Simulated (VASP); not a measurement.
# MgB (Pmmn) in VASP: further runs

The runs below take MgB through single point, with PBEsol.

All numbers are computed with VASP 6.6.1; they aren't measurements. Logs are shortened: lines on timing, memory, paths and dates and some standing lists are left out, and cuts for length are marked.

## 1. The cell of the first run

Symmetry: Pmmn, No. 59, orthorhombic system. Conventional cell: a = 3.013 Å, b = 4.758 Å, c = 4.477 Å, α = 90.00°, β = 90.00°, γ = 90.00°. Mg (site symmetry mm2) has 6 B at 2.66 to 2.79 Å and 6 Mg at 2.94 to 3.01 Å within 3.5 Å. B (site symmetry mm2) has 6 Mg at 2.66 to 2.79 Å and 6 B at 2.91 to 3.01 Å within 3.5 Å.

## 2. Single point, PBEsol (Ga replaced by B, lengths x 0.913, strained)

INCAR reads:

```
SYSTEM = MgB
PREC = Accurate
ENCUT = 600
EDIFF = 1E-6
ISMEAR = 0
SIGMA = 0.1
LREAL = .False.
LASPH = .True.
NELM = 120
ALGO = Normal
ISIF = 2
LWAVE = .False.
LCHARG = .False.
GGA = PS
NBANDS = 13
GGA_COMPAT = .False.
```

KPOINTS reads:

```
Automatic mesh
0
Gamma
  6 4 4
  0 0 0
```

POSCAR reads:

```
MgB
1.0
    3.0125265634      0.0000000000      0.0000000000
    0.0000000000      4.7580762946      0.0000000000
    0.0000000000      0.0000000000      4.4769044178
Mg B
2 2
Direct
    0.5000000000      0.0000000000      0.4074590000
    0.0000000000      0.5000000000      0.5925410000
    0.0000000000      0.0000000000      0.9174960000
    0.5000000000      0.5000000000      0.0825040000
```

Potentials or basis: VASP PAW PBE potentials, release 64 (Mg, B).

Run with:

```sh
cat potpaw_PBE.64/Mg/POTCAR potpaw_PBE.64/B/POTCAR > POTCAR
mpirun -np 1 vasp_std > vasp.out
```

OUTCAR:

```text
SYSTEM = MgB
   PREC = Accurate
   ENCUT = 600
   EDIFF = 1E-6
   ISMEAR = 0
   LREAL = .False.
   LASPH = .True.
   NELM = 120
   ISIF = 2
   GGA = PS

 ion  position               nearest neighbor table
   1  0.500  0.000  0.407-   3 2.66   3 2.66   3 2.74   3 2.74   4 2.79   4 2.79   2 2.94   2 2.94
                             2 2.94   2 2.94
   2  0.000  0.500  0.593-   4 2.66   4 2.66   4 2.74   4 2.74   3 2.79   3 2.79   1 2.94   1 2.94
                             1 2.94   1 2.94
   3  0.000  0.000  0.917-   1 2.66   1 2.66   1 2.74   1 2.74   2 2.79   2 2.79
   4  0.500  0.500  0.083-   2 2.66   2 2.66   2 2.74   2 2.74   1 2.79   1 2.79

  LATTYP: Found a simple orthorhombic cell.
 ALAT       =     3.0125265634
 B/A-ratio  =     1.4860962463
 C/A-ratio  =     1.5794304862

  Lattice vectors:

 A1 = (  -3.0125265634,   0.0000000000,   0.0000000000)
 A2 = (   0.0000000000,   0.0000000000,   4.4769044178)
 A3 = (   0.0000000000,   4.7580762946,   0.0000000000)

Analysis of symmetry for initial positions (statically):
=====================================================================
 Subroutine PRICEL returns:
 Original cell was already a primitive cell.

 Routine SETGRP: Setting up the symmetry group for a
 simple orthorhombic supercell.

 Subroutine GETGRP returns: Found  8 space group operations
 (whereof  4 operations were pure point group operations)
 out of a pool of  8 trial point group operations.

The static configuration has the point symmetry C_2v.
 The point group associated with its full space group is D_2h.

Analysis of symmetry for dynamics (positions and initial velocities):
=====================================================================
 Subroutine PRICEL returns:
 Original cell was already a primitive cell.

 Routine SETGRP: Setting up the symmetry group for a
 simple orthorhombic supercell.

 Subroutine GETGRP returns: Found  8 space group operations
 (whereof  4 operations were pure point group operations)
 out of a pool of  8 trial point group operations.

The dynamic configuration has the point symmetry C_2v.
 The point group associated with its full space group is D_2h.

 Subroutine INISYM returns: Found  8 space group operations
 (whereof  4 operations are pure point group operations),
 and found     1 'primitive' translations

----------------------------------------------------------------------------------------

                                     Primitive cell

  volume of cell :      64.1712

  direct lattice vectors                    reciprocal lattice vectors
     3.012526563  0.000000000  0.000000000     0.331947280  0.000000000  0.000000000
     0.000000000  4.758076295  0.000000000     0.000000000  0.210168971  0.000000000
     0.000000000  0.000000000  4.476904418     0.000000000  0.000000000  0.223368629

  length of vectors
     3.012526563  4.758076295  4.476904418     0.331947280  0.210168971  0.223368629

  position of ions in fractional coordinates (direct lattice)
     0.500000000  0.000000000  0.407459000
     0.000000000  0.500000000  0.592541000
     0.000000000  0.000000000  0.917496000
     0.500000000  0.500000000  0.082504000

  ion indices of the primitive-cell ions
   primitive index   ion index
                 1           1
                 2           2
                 3           3
                 4           4

----------------------------------------------------------------------------------------

 KPOINTS: Automatic mesh

Automatic generation of k-mesh.
 Grid dimensions read from file:
 generate k-points for:    6    4    4

 Generating k-lattice:

  Cartesian coordinates                     Fractional coordinates (reciprocal lattice)
     0.055324547  0.000000000  0.000000000     0.166666667  0.000000000  0.000000000
     0.000000000  0.052542243  0.000000000     0.000000000  0.250000000  0.000000000
     0.000000000  0.000000000  0.055842157     0.000000000  0.000000000  0.250000000

  Length of vectors
     0.055324547  0.052542243  0.055842157

  Shift w.r.t. Gamma in fractional coordinates (k-lattice)
     0.000000000  0.000000000  0.000000000

 Subroutine IBZKPT returns following result:
 ===========================================

 Found     36 irreducible k-points:

 Following reciprocal coordinates:
            Coordinates               Weight
  0.000000  0.000000  0.000000      1.000000
  0.166667  0.000000  0.000000      2.000000
  0.333333  0.000000  0.000000      2.000000
  0.500000  0.000000  0.000000      1.000000
  0.000000  0.250000  0.000000      2.000000
  0.166667  0.250000  0.000000      4.000000
[... 16 lines left out ...]
  0.333333  0.500000  0.250000      4.000000
  0.500000  0.500000  0.250000      2.000000
 [... further k-points ...]
   k-points           NKPTS =     36   k-points in BZ     NKDIM =     36   number of bands    NBANDS=     13
   number of dos      NEDOS =    301   number of ions     NIONS =      4
   total plane-waves  NPLWV =  34560
   dimension x,y,z NGX =    24 NGY =   40 NGZ =   36
   dimension x,y,z NGXF=    48 NGYF=   80 NGZF=   72
   ions per type =               2   2
   NGX,Y,Z   is equivalent  to a cutoff of  13.24, 13.98, 13.37 a.u.
   NGXF,Y,Z  is equivalent  to a cutoff of  26.49, 27.95, 26.74 a.u.
 SYSTEM =  MgB
   PREC   = accura    normal or accurate (medium, high low for compatibility)
   ISTART =      0    job   : 0-new  1-cont  2-samecut
   ICHARG =      2    charge: 1-file 2-atom 10-const
   ISPIN  =      1    spin polarized calculation?
   LNONCOLLINEAR =      F non collinear calculations
   LSORBIT =      F    spin-orbit coupling
   LASPH  =      T    aspherical Exc in radial PAW
   ENCUT  =  600.0 eV  44.10 Ry    6.64 a.u.   6.02  9.50  8.94*2*pi/ulx,y,z
   NELM   =    120;   NELMIN=  2; NELMDL= -5     # of ELM steps
   EDIFF  = 0.1E-05   stopping-criterion for ELM
   LREAL  =      F    real-space projection
   EDIFFG = 0.1E-04   stopping-criterion for IOM
   NSW    =      0    number of steps for IOM
   IBRION =     -1    ionic relax: 0-MD 1-quasi-New 2-CG
   NFREE  =      0    steps in history (QN), initial steepest desc. (CG)
   ISIF   =      2    stress and relaxation
   ISYM   =      2    0-nonsym 1-usesym 2-fastsym
   POTIM  = 0.5000    time-step for ionic-motion
   TEBEG  =    0.0;   TEEND  =   0.0 temperature during run
   PSTRESS=    0.0 pullay stress
   NELECT =      10.0000    total number of electrons
   NUPDOWN=      -1.0000    fix difference up-down
   EMIN   =  10.00;   EMAX   =-10.00  energy-range for DOS
   EFERMI =   0.00;   METHOD = LEGACY
   ISMEAR =     0;   SIGMA  =   0.10  broadening in eV -4-tet -1-fermi 0-gaus
   EFERMI_NEDOS =   21; number of points for ismear=-14 and -15
   IALGO  =     38    algorithm
   IMIX   =      4    mixing-type and parameters
     AMIX     =   0.40;   BMIX     =  1.00
     AMIX_MAG =   1.60;   BMIX_MAG =  1.00
  volume/ion in A,a.u.               =      16.04       108.26
  Fermi-wavevector in a.u.,A,eV,Ry     =   0.880971  1.664793 10.559609  0.776109
  Thomas-Fermi vector in A             =   2.001403
   LORBIT       =      0    0 simple, 1 ext, 2 COOP (PROOUT), +10 PAW based schemes
   GGA     = PS    functional components
   LHFCALC =     F    Hartree Fock is set to
   AEXX    =    0.0000 exact exchange contribution
   IVDW    =     0    specifies the selected vdW correction
   LEPSILON=     F    determine dielectric tensor
   LRPA    =     F    only Hartree local field effects (RPA)
 non-spin polarized calculation
 Gauss-broadening in eV      SIGMA  =   0.10
  energy-cutoff  :      600.00
  volume of cell :       64.17
 maximum number of plane-waves:      2188
   NGX = 13   NGY = 19   NGZ = 17

 number of electron      10.0000000 magnetization

 Free energy of the ion-electron system (eV)
  ---------------------------------------------------
  ext. energy  EPLUGINS =         0.00000000
  ---------------------------------------------------
  free energy    TOTEN  =       -12.44592876 eV

  energy without entropy =      -12.44064255  energy(sigma->0) =      -12.44328565

 E-fermi :   2.7944     XC(G=0):  -9.4273

 val. band max:        2.7680933144   @ k =   0.0000   0.0000   0.5000
 cond. band min:       2.8205647725   @ k =   0.0000   0.5000   0.0000
 fundamental gap:      0.0524714581
 Fermi energy:         2.7943854828

 k-point     1 :       0.0000    0.0000    0.0000
  band No.  band energies     occupation
      1      -6.4082      2.00000
      2      -1.6380      2.00000
      3      -0.1992      2.00000
      4       0.8155      2.00000
      5       0.8981      2.00000
      6       4.9942      0.00000
      7       5.7483      0.00000
      8       6.4168      0.00000
      9       6.5091      0.00000
     10       7.2379      0.00000
     11       7.9926      0.00000
     12      11.1492      0.00000
     13      11.7836      0.00000

 k-point     2 :       0.1667    0.0000    0.0000
  band No.  band energies     occupation
      1      -6.0015      2.00000
      2      -1.3559      2.00000
      3       0.1971      2.00000
      4       1.1989      2.00000
      5       1.2456      2.00000
      6       3.6651      0.00000
      7       5.1487      0.00000
      8       6.3462      0.00000
      9       6.7088      0.00000
     10       6.8674      0.00000
     11       7.3649      0.00000
     12      10.9603      0.00000
     13      11.5312      0.00000

 k-point     3 :       0.3333    0.0000    0.0000
  band No.  band energies     occupation
      1      -4.8017      2.00000
      2      -1.0804      2.00000
      3       1.1441      2.00000
      4       1.3647      2.00000
      5       2.2595      2.00000
      6       2.3770      2.00000
      7       4.2402      0.00000
      8       5.2851      0.00000
      9       5.3771      0.00000
     10       6.7052      0.00000
     11       7.8981      0.00000
     12      10.0492      0.00000
     13      10.5949      0.00000
[... 305 lines left out ...]
 k-point    23 :       0.3333    0.5000    0.2500
  band No.  band energies     occupation
      1      -3.1277      2.00000
      2      -3.1277      2.00000
      3       0.7593      2.00000
      4       0.7593      2.00000
      5       1.7472      2.00000
      6       1.7472      2.00000
      7       5.4331      0.00000
      8       5.4331      0.00000
      9       6.8569      0.00000
     10       6.8569      0.00000
     11       8.3257      0.00000
     12       8.3257      0.00000
     13      12.5900      0.00000

 k-point    24 :       0.5000    0.5000    0.2500
  band No.  band energies     occupation
      1      -1.8839      2.00000
      2      -1.8839      2.00000
      3      -0.2383      2.00000
      4      -0.2383      2.00000
      5       1.9300      2.00000
      6       1.9300      2.00000
      7       4.2527      0.00000
      8       4.2527      0.00000
      9       7.6961      0.00000
     10       7.6961      0.00000
     11       7.7095      0.00000
     12       7.7095      0.00000
     13      12.0607      0.00000

 [... further k-points ...]
[... 5 lines left out ...]
  --------------------------------------------------------------------------------------
  -------------------------------------------------------------------------------------
  Total       -3.4221470     -2.4887534     -8.6120137      0.0000000      0.0000000      0.0000000
  in kB      -85.4415535    -62.1372941   -215.0181827      0.0000000      0.0000000      0.0000000
  external PRESSURE =    -120.8656768 kB  Pullay stress =       0.0000000 kB

 VOLUME and BASIS-vectors are now :
 -----------------------------------------------------------------------------
  energy-cutoff  :      600.00
  volume of cell :       64.17
      direct lattice vectors                 reciprocal lattice vectors
     3.012526563  0.000000000  0.000000000     0.331947280  0.000000000  0.000000000
     0.000000000  4.758076295  0.000000000     0.000000000  0.210168971  0.000000000
     0.000000000  0.000000000  4.476904418     0.000000000  0.000000000  0.223368629

 POSITION                                       TOTAL-FORCE (eV/Angst)
 -----------------------------------------------------------------------------------
      1.50626      0.00000      1.82415         0.000000      0.000000     -0.763589
      0.00000      2.37904      2.65275         0.000000      0.000000      0.763589
      0.00000      0.00000      4.10754         0.000000      0.000000     -0.146872
      1.50626      2.37904      0.36936         0.000000      0.000000      0.146872
 -----------------------------------------------------------------------------------
    total drift:                                0.000000      0.000000      0.000000

  FREE ENERGIE OF THE ION-ELECTRON SYSTEM (eV)
  ---------------------------------------------------
  free  energy   TOTEN  =       -12.4459287621 eV

  energy  without entropy=      -12.4406425452  energy(sigma->0) =      -12.44328565
```

Wall time 28 s (1 thread of Intel Xeon 8481C, shared host); peak memory 0.19 GiB.

What came out:

```yaml
Free_energy: -12.4459 eV
Pressure: -12.1 GPa
Largest_force: 0.764 eV/Å
Band_gap_on_the_k_mesh: zero (bands 5 and 6 overlap by 4.73 eV)
```

Forces in eV/Å, atoms in the order of the input:
```
Mg   0.000  0.000 -0.764
Mg   0.000  0.000  0.764
B    0.000  0.000 -0.147
B    0.000  0.000  0.147
```

Stress tensor (GPa, compression positive):
```
 -8.54   0.00   0.00
  0.00  -6.21   0.00
  0.00   0.00 -21.50
```

Levels at points of the mesh, in eV from the Fermi level:
| k point | band 1 | band 2 | band 3 | band 4 | band 5 | band 6 | band 7 | band 8 | band 9 | band 10 |
| --- | --- | --- | --- | --- | --- | --- | --- | --- | --- | --- |
| (0.00, 0.00, 0.00) | -9.20 | -4.43 | -2.99 | -1.98 | -1.90 | 2.20 | 2.95 | 3.62 | 3.71 | 4.44 |
| (0.50, 0.00, 0.00) | -5.70 | -5.70 | -0.82 | -0.82 | 0.41 | 0.41 | 0.63 | 0.63 | 2.31 | 2.31 |
| (0.00, 0.50, 0.00) | -7.76 | -7.76 | -1.52 | -1.52 | 0.03 | 0.03 | 2.94 | 2.94 | 3.91 | 3.91 |
| (0.50, 0.50, 0.00) | -4.93 | -4.93 | -3.33 | -3.33 | 0.58 | 0.58 | 2.94 | 2.94 | 3.00 | 3.00 |
| (0.00, 0.00, 0.50) | -8.20 | -6.58 | -3.02 | -2.16 | -0.97 | -0.03 | 3.14 | 4.97 | 5.08 | 6.41 |
| (0.50, 0.00, 0.50) | -4.95 | -4.95 | -2.82 | -2.82 | 0.30 | 0.30 | 0.99 | 0.99 | 4.23 | 4.23 |
| (0.00, 0.50, 0.50) | -6.90 | -6.90 | -4.75 | -4.75 | 2.86 | 2.86 | 4.01 | 4.01 | 4.66 | 4.66 |
| (0.50, 0.50, 0.50) | -4.32 | -4.32 | -2.62 | -2.62 | -1.87 | -1.87 | 0.36 | 0.36 | 5.15 | 5.15 |

Caveat: the cell differs from its parent crystal (Ga replaced by B, lengths x 0.913, strained); the stress differs along the axes, from -22 to -6 GPa; the PAW data sets were made with another functional, which shifts forces and pressure a little.

## 3. Single point, PBEsol (Ga replaced by B, lengths x 0.913, strained)

INCAR reads:

```
  PREC = Accurate
  ENCUT = 600
  EDIFF = 1E-6
  ISMEAR = 0
  SIGMA = 0.1
  LREAL = False
  LASPH = True
  NELM = 120
  ALGO = Normal
  ISIF = 2
  LWAVE = False
  LCHARG = True
  GGA = PS
  LELF = True
  LVHAR = True
  NBANDS = 13
  GGA_COMPAT = False
```

KPOINTS reads:

```
Automatic mesh
0
Gamma
  14 10 10
```

POSCAR reads:

```
MgB
1.0
    3.0263611537      0.0000000000      0.0000000000
    0.0000000000      4.3791107312      0.0000000000
    0.0000000000      0.0000000000      4.5373035599
Mg B
2 2
Direct
    0.5000000000      0.0000000000      0.3396434938
    0.0000000000      0.5000000000      0.6603565062
    0.0000000000      0.0000000000      0.8899702799
    0.5000000000      0.5000000000      0.1100297201
```

Potentials or basis: VASP PAW PBE potentials, release 64 (Mg, B).

Run with:

```sh
cat potpaw_PBE.64/Mg/POTCAR potpaw_PBE.64/B/POTCAR > POTCAR
mpirun -np 1 vasp_std > vasp.out
```

OUTCAR:

```text
PREC = Accurate
   ENCUT = 600
   EDIFF = 1E-6
   ISMEAR = 0
   LREAL = False
   LASPH = True
   NELM = 120
   ISIF = 2
   GGA = PS

 ion  position               nearest neighbor table
   1  0.500  0.000  0.340-   4 2.42   4 2.42   3 2.54   3 2.54   2 3.03   2 3.03   2 3.03   2 3.03

   2  0.000  0.500  0.660-   3 2.42   3 2.42   4 2.54   4 2.54   1 3.03   1 3.03   1 3.03   1 3.03

   3  0.000  0.000  0.890-   2 2.42   2 2.42   1 2.54   1 2.54
   4  0.500  0.500  0.110-   1 2.42   1 2.42   2 2.54   2 2.54

[... 580 lines left out ...]
     13      11.6051      0.00000

 [... further k-points ...]
[... 5 lines left out ...]
  --------------------------------------------------------------------------------------
  -------------------------------------------------------------------------------------
  Total       -1.6873682     -1.5312771     -6.1449363      0.0000000      0.0000000      0.0000000
  in kB      -44.9589247    -40.7999705   -163.7281865      0.0000000      0.0000000      0.0000000
  external PRESSURE =     -83.1623606 kB  Pullay stress =       0.0000000 kB

 VOLUME and BASIS-vectors are now :
 -----------------------------------------------------------------------------
  energy-cutoff  :      600.00
  volume of cell :       60.13
      direct lattice vectors                 reciprocal lattice vectors
     3.026361154  0.000000000  0.000000000     0.330429829  0.000000000  0.000000000
     0.000000000  4.379110731  0.000000000     0.000000000  0.228356865  0.000000000
     0.000000000  0.000000000  4.537303560     0.000000000  0.000000000  0.220395216

 POSITION                                       TOTAL-FORCE (eV/Angst)
 -----------------------------------------------------------------------------------
      1.51318      0.00000      1.54107         0.000000      0.000000     -0.154760
      0.00000      2.18956      2.99624         0.000000      0.000000      0.154760
      0.00000      0.00000      4.03807         0.000000      0.000000      0.243182
      1.51318      2.18956      0.49924         0.000000      0.000000     -0.243182
 -----------------------------------------------------------------------------------
    total drift:                                0.000000      0.000000      0.000000

  FREE ENERGIE OF THE ION-ELECTRON SYSTEM (eV)
  ---------------------------------------------------
  free  energy   TOTEN  =       -12.8715089194 eV

  energy  without entropy=      -12.8631806525  energy(sigma->0) =      -12.86734479
```

Run time: 2.8 min. Hardware: 1 thread of Intel Xeon 8481C, shared host; peak memory 0.4 GiB.

Results:

```yaml
Free_energy: -12.8715 eV
Pressure: -8.3 GPa
Largest_force: 0.243 eV/Å
Band_gap_on_the_k_mesh: zero (bands 5 and 6 overlap by 5.28 eV)
```

Forces on the atoms (eV/Å):
```
Mg   0.000  0.000 -0.155
Mg   0.000  0.000  0.155
B    0.000  0.000  0.243
B    0.000  0.000 -0.243
```

Caveat: the cell differs from its parent crystal (Ga replaced by B, lengths x 0.913, strained); the stress differs along the axes, from -16 to -4 GPa; the PAW data sets were made with another functional, which shifts forces and pressure a little.

The gap in the log of VASP goes by the Fermi energy; the results here count the filled bands.